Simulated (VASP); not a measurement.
# GdOs3 (Cmmm) in VASP: single point with PBE

Aim: the single point of GdOs3 with PBE.

All numbers are computed with VASP 6.6.1; they aren't measurements. Logs are shortened: lines on timing, memory, paths and dates and some standing lists are left out, and cuts for length are marked.

**1. The cell of the first run**

The structure is orthorhombic, space group Cmmm (No. 65). Conventional cell: a = 5.721 Å, b = 5.778 Å, c = 4.065 Å, α = 90.00°, β = 90.00°, γ = 90.00°. Gd (site symmetry mmm) has 12 Os at 2.86 to 2.89 Å within 3.8 Å. Within 3.8 Å of Os (site symmetry 2/m) lie 8 Os at 2.86 to 2.89 Å and 4 Gd at 2.87 Å. Os (site symmetry mmm) has 4 Gd at 2.86 to 2.89 Å and 8 Os at 2.87 Å within 3.8 Å.

**2. Single point, PBE, collinear spin, ferromagnetic start**

INCAR

```
PREC = Accurate
ENCUT = 520
EDIFF = 1E-6
ISMEAR = 0
SIGMA = 0.05
LREAL = False
LASPH = True
NELM = 150
ALGO = Normal
ISIF = 2
LWAVE = False
LCHARG = True
ISPIN = 2
MAGMOM = 7.49 0 0 0
LORBIT = 11
LMAXMIX = 6
GGA = PE
LELF = True
LVHAR = True
NBANDS = 33
```

KPOINTS

```
regular mesh
0
Gamma
  8 8 8
```

POSCAR

```
GdOs3
1.0
    4.0654842343      0.0203274212      0.0000000000
    0.0203274212      4.0654842343      0.0000000000
    0.0000000000      0.0000000000      4.0654842343
Gd Os
1 3
Direct
    0.0000000000      0.0000000000      0.0000000000
    0.0000000000      0.5000000000      0.5000000000
    0.5000000000      0.5000000000      0.0000000000
    0.5000000000      0.0000000000      0.5000000000
```

Potentials or basis: VASP PAW PBE potentials, release 64 (Gd, Os).

Launch:

```sh
$ cat potpaw_PBE.64/Gd/POTCAR potpaw_PBE.64/Os/POTCAR > POTCAR
$ mpirun -np 1 vasp_std > vasp.out
```

OUTCAR:

```text
PREC = Accurate
   ENCUT = 520
   EDIFF = 1E-6
   ISMEAR = 0
   LREAL = False
   LASPH = True
   NELM = 150
   ISIF = 2
   ISPIN = 2
   LORBIT = 11
   GGA = PE

 ion  position               nearest neighbor table
   1  0.000  0.000  0.000-   3 2.86   3 2.86   2 2.87   4 2.87   2 2.87   2 2.87   2 2.87   4 2.87
                             4 2.87   4 2.87   3 2.89   3 2.89
   2  0.000  0.500  0.500-   4 2.86   4 2.86   1 2.87   3 2.87   1 2.87   1 2.87   1 2.87   3 2.87
                             3 2.87   3 2.87   4 2.89   4 2.89
   3  0.500  0.500  0.000-   1 2.86   1 2.86   2 2.87   4 2.87   2 2.87   4 2.87   4 2.87   4 2.87
                             2 2.87   2 2.87   1 2.89   1 2.89
   4  0.500  0.000  0.500-   2 2.86   2 2.86   1 2.87   3 2.87   1 2.87   3 2.87   3 2.87   1 2.87
                             3 2.87   1 2.87   2 2.89   2 2.89

  LATTYP: Found a base centered orthorhombic cell.
 ALAT       =     5.7207156270
 B/A-ratio  =     1.0100502513
 C/A-ratio  =     0.7106600816

  Lattice vectors:

 A1 = (  -0.0203274212,  -4.0654842343,   0.0000000000)
 A2 = (   4.0654842343,   0.0203274212,   0.0000000000)
 A3 = (   0.0000000000,   0.0000000000,   4.0654842343)

Analysis of symmetry for initial positions (statically):
=====================================================================
 Subroutine PRICEL returns:
 Original cell was already a primitive cell.

 Routine SETGRP: Setting up the symmetry group for a
 base centered orthorhombic supercell.

 Subroutine GETGRP returns: Found  8 space group operations
 (whereof  8 operations were pure point group operations)
 out of a pool of  8 trial point group operations.

The static configuration has the point symmetry D_2h.

Analysis of symmetry for dynamics (positions and initial velocities):
=====================================================================
 Subroutine PRICEL returns:
 Original cell was already a primitive cell.

 Routine SETGRP: Setting up the symmetry group for a
 base centered orthorhombic supercell.

 Subroutine GETGRP returns: Found  8 space group operations
 (whereof  8 operations were pure point group operations)
 out of a pool of  8 trial point group operations.

The dynamic configuration has the point symmetry D_2h.

Analysis of structural, dynamic, and magnetic symmetry:
=====================================================================
 Subroutine PRICEL returns:
 Original cell was already a primitive cell.

 Routine SETGRP: Setting up the symmetry group for a
 base centered orthorhombic supercell.

 Subroutine GETGRP returns: Found  8 space group operations
[... 132 lines left out ...]
   GGA     = PE    functional components
   LHFCALC =     F    Hartree Fock is set to
   AEXX    =    0.0000 exact exchange contribution
   IVDW    =     0    specifies the selected vdW correction
   LEPSILON=     F    determine dielectric tensor
   LRPA    =     F    only Hartree local field effects (RPA)
 spin polarized calculation
 Gauss-broadening in eV      SIGMA  =   0.05
  energy-cutoff  :      520.00
  volume of cell :       67.19
 maximum number of plane-waves:      1840
   NGX = 15   NGY = 15   NGZ = 15

 number of electron      41.9999985 magnetization       5.9553117

 Free energy of the ion-electron system (eV)
  ---------------------------------------------------
  ext. energy  EPLUGINS =         0.00000000
  ---------------------------------------------------
  free energy    TOTEN  =       -43.60301735 eV

  energy without entropy =      -43.59557544  energy(sigma->0) =      -43.59929639

 E-fermi :   6.4750     XC(G=0): -13.0905

 val. band max:        6.4728652564   @ k =  -0.2500   0.2500   0.1250
 cond. band min:       6.4762021483   @ k =   0.3750   0.1250   0.0000
 fundamental gap:      0.0033368920
 Fermi energy:         6.4749626375

 spin component 1

 k-point     1 :       0.0000    0.0000    0.0000
  band No.  band energies     occupation
      1     -36.6272      1.00000
      2     -14.1897      1.00000
      3     -14.1845      1.00000
      4     -14.1798      1.00000
      5      -1.6733      1.00000
      6       1.1950      1.00000
[... 853 lines left out ...]
     32      12.6340      0.00000
     33      13.5972      0.00000

 [... further k-points ...]

 spin component 2

 k-point     1 :       0.0000    0.0000    0.0000
  band No.  band energies     occupation
      1     -33.5810      1.00000
      2     -12.0995      1.00000
      3     -12.0933      1.00000
      4     -12.0875      1.00000
      5      -1.6307      1.00000
      6       1.1829      1.00000
[... 853 lines left out ...]
     32      13.2727      0.00000
     33      14.2015      0.00000

 [... further k-points ...]
[... 5 lines left out ...]
  --------------------------------------------------------------------------------------
  -------------------------------------------------------------------------------------
  Total        0.1213715      0.1213715      0.1075425     -0.3683969      0.0000000      0.0000000
  in kB        2.8940182      2.8940182      2.5642760     -8.7841665      0.0000000      0.0000000
  external PRESSURE =       2.7841041 kB  Pullay stress =       0.0000000 kB

 VOLUME and BASIS-vectors are now :
 -----------------------------------------------------------------------------
  energy-cutoff  :      520.00
  volume of cell :       67.19
      direct lattice vectors                 reciprocal lattice vectors
     4.065484234  0.020327421  0.000000000     0.245979308 -0.001229897  0.000000000
     0.020327421  4.065484234  0.000000000    -0.001229897  0.245979308  0.000000000
     0.000000000  0.000000000  4.065484234     0.000000000  0.000000000  0.245973159

 POSITION                                       TOTAL-FORCE (eV/Angst)
 -----------------------------------------------------------------------------------
      0.00000      0.00000      0.00000        -0.000000     -0.000000      0.000000
      0.01016      2.03274      2.03274        -0.000000     -0.000000      0.000000
      2.04291      2.04291      0.00000         0.000000      0.000000      0.000000
      2.03274      0.01016      2.03274        -0.000000     -0.000000      0.000000
 -----------------------------------------------------------------------------------
    total drift:                                0.000000      0.000000     -0.000000

  FREE ENERGIE OF THE ION-ELECTRON SYSTEM (eV)
  ---------------------------------------------------
  free  energy   TOTEN  =       -43.6030173485 eV

  energy  without entropy=      -43.5955754394  energy(sigma->0) =      -43.59929639

 total charge

# of ion       s       p       d       f       tot
--------------------------------------------------
    1        2.068   5.640   0.771   7.013  15.492
    2        0.652   0.485   5.990   0.000   7.126
    3        0.652   0.485   5.990   0.000   7.126
    4        0.652   0.485   5.990   0.000   7.126
--------------------------------------------------
tot          4.023   7.094  18.741   7.013  36.871

 magnetization (x)

# of ion       s       p       d       f       tot
--------------------------------------------------
    1        0.004  -0.069   0.079   6.668   6.682
    2       -0.007   0.014  -0.328   0.000  -0.321
    3       -0.007   0.014  -0.329   0.000  -0.322
    4       -0.007   0.014  -0.328   0.000  -0.321
--------------------------------------------------
tot         -0.016  -0.028  -0.906   6.668   5.719
```

It took 17 min on 1 thread of Intel Xeon 8259CL, shared host; peak memory 0.45 GiB.

What came out:

- Free energy: -43.6030 eV
- Pressure: 0.3 GPa
- Net moment: 5.96 μB per cell
- Site moments: Gd +6.68; Os -0.32 μB
- Valence electrons inside the program's atomic spheres: Gd 15.49; Os 7.13

Stress tensor (GPa, compression positive):
```
 0.29 -0.88  0.00
-0.88  0.29  0.00
 0.00  0.00  0.26
```

Levels at points of the mesh, in eV from the Fermi level:
Spin up:
| k point | band 22 | band 23 | band 24 | band 25 | band 26 | band 27 |
| --- | --- | --- | --- | --- | --- | --- |
| (0.00, 0.00, 0.00) | 1.02 | 1.02 | 2.33 | 2.84 | 2.84 | 2.84 |
| (0.50, 0.00, 0.00) | -0.81 | -0.76 | 0.00 | 0.23 | 0.23 | 1.38 |
| (0.50, 0.50, 0.00) | -1.58 | -0.68 | -0.66 | -0.46 | -0.33 | 0.32 |
| (0.00, 0.00, 0.50) | -0.81 | -0.76 | 0.00 | 0.19 | 0.27 | 1.38 |
| (0.50, 0.00, 0.50) | -1.58 | -0.67 | -0.66 | -0.40 | -0.40 | 0.33 |
| (0.50, 0.50, 0.50) | -0.49 | -0.48 | 0.10 | 2.24 | 2.29 | 2.30 |
Spin down:
| k point | band 17 | band 18 | band 19 | band 20 | band 21 | band 22 |
| --- | --- | --- | --- | --- | --- | --- |
| (0.00, 0.00, 0.00) | 2.11 | 2.21 | 2.22 | 2.22 | 2.33 | 2.33 |
| (0.50, 0.00, 0.00) | -0.72 | -0.31 | -0.31 | 1.00 | 2.60 | 2.60 |
| (0.50, 0.50, 0.00) | -0.86 | -0.79 | -0.40 | -0.29 | 0.18 | 2.48 |
| (0.00, 0.00, 0.50) | -0.72 | -0.35 | -0.26 | 1.00 | 2.60 | 2.60 |
| (0.50, 0.00, 0.50) | -0.85 | -0.85 | -0.40 | -0.29 | 0.18 | 2.49 |
| (0.50, 0.50, 0.50) | -0.21 | 2.06 | 2.08 | 2.10 | 2.11 | 2.16 |

Caveat: spin-orbit coupling is left out, which moves the levels of the heavy elements; semilocal functionals describe open f shells poorly, which spoils levels, moments and volumes.
